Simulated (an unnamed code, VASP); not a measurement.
Two plane-wave programs on TcN2

```xyz
3
Lattice="0.0000 2.4174 2.4174 2.4174 0.0000 2.4174 2.4174 2.4174 0.0000" Properties=species:S:1:pos:R:3 pbc="T T T"
Tc    0.0000    0.0000    0.0000
N     3.6261    3.6261    3.6261
N     1.2087    1.2087    1.2087
```

Alike in both runs: functional PBE; dispersion D3(BJ); k mesh 10 × 10 × 10; occupations fermi-dirac, width 0.05 eV; no spin polarisation.

The unnamed code relaxed the structure, and its values are those at the end. VASP's run is a single point on that final structure, the one shown.

|  | VASP | unnamed code |
| --- | --- | --- |
| version | VASP 6.6.1 | unnamed code |
| potentials or method | VASP PAW PBE potentials, release 64 (Tc_pv, N), cutoff 520 eV | plane waves, PAW |
| valence electrons in the cell | 23 | 25 |

|  | VASP | unnamed code | unnamed code less VASP |
| --- | --- | --- | --- |
| pressure (GPa) | -0.8 | 0.0 | +0.85 |

VASP's potentials hold 23 valence electrons a cell and the unnamed code's 25, so a difference there can come from the potentials and not from the codes.
